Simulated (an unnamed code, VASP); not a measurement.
## TaSnBr: VASP beside the unnamed code

File INCAR:

```
PREC = Accurate
ENCUT = 600
EDIFF = 1E-7
ISMEAR = 0
SIGMA = 0.1
LREAL = F
LASPH = T
NELM = 100
ALGO = Normal
ISIF = 3
LWAVE = F
LCHARG = F
GGA = PE
IBRION = 2
NSW = 100
EDIFFG = -0.01
```

KPOINTS

```
regular mesh
0
Gamma
  16 10 8
```

File POSCAR:

```
TaSnBr
1.0
    3.0535493357      0.0000000000      0.0000000000
    0.0000000000      4.3358293738      0.0000000000
    0.0000000000      0.0000000000      6.0430307341
Ta Sn Br
1 1 1
Direct
    0.0000000000      0.0000000000      0.0000000000
    0.5000000000      0.5000000000      0.5000000000
    0.5000000000      0.5000000000      0.0000000000
```

Input for the unnamed code:

```yaml
crystal:
  lattice:
    - [3.0535493357, 0.0, 0.0]
    - [0.0, 4.3358293738, 0.0]
    - [0.0, 0.0, 6.0430307341]
  atoms:
    - { symbol: Ta, position: [0.0, 0.0, 0.0] }
    - { symbol: Sn, position: [0.5, 0.5, 0.5] }
    - { symbol: Br, position: [0.5, 0.5, 0.0] }
basis:
  ecutwfc: 420
kpoints:
  mp_grid: { grid: [16, 10, 8] }
hamiltonian:
  xc: pbe
scf:
  occupations: { method: gaussian, width: 0.1 }
output:
  forces: true
  stress: true
  eigenvalues: true
  write_density: true
  write_potential: true
  elf: true
  volumetric_format: npy
relax:
  adjacent_minimum: "off"
  f_tol: 0.01
  max_steps: 80
  cell: { stress_tol: 0.05 }
```

Change from the starting cell: species swapped into the ErCoC type (Pmmm, No. 47).

Alike in both runs: task relaxation of cell and atoms; functional PBE; k mesh 16 × 10 × 8; occupations gaussian, width 0.1 eV; no spin polarisation.

|  | VASP | unnamed code |
| --- | --- | --- |
| version | VASP 6.6.1 | unnamed code |
| potentials or method | VASP PAW PBE potentials, release 64 (Ta_pv, Sn_d, Br) | scalar-relativistic, plane waves, PAW |
| plane-wave cutoff (eV) | 600 | 420 |
| valence electrons in the cell | 32 | 34 |

```tsv
	VASP	unnamed code	unnamed code less VASP
gap on the k mesh at the Fermi level, each at its own relaxed structure (eV)	none	none	-
relaxed volume (Å³/atom)	26.88	26.85	-0.030
relaxed length of the cell vector where the two differ most in proportion (Å)	6.064	6.061	-0.0033
```

A gap of «none» marks a metal or a gap that the smearing closes. VASP's potentials hold 32 valence electrons a cell and the unnamed code's 34, so a difference there can come from the potentials and not from the codes.

Neither program's run includes spin-orbit coupling.

How long it took:

- unnamed code: 166 s of wall time on 1 thread of an Arm Neoverse V1, started by `dft run input.yaml --threads 1 --pin off --max-ram 2048MiB --backend cpu --events-out ev --progress --plain --runs-dir out`.

Each run was timed once on a shared host, so it is rough. The unnamed code's time covers its whole relaxation, of 5 steps. The unnamed code was a development build. These times show the scale of the cost.
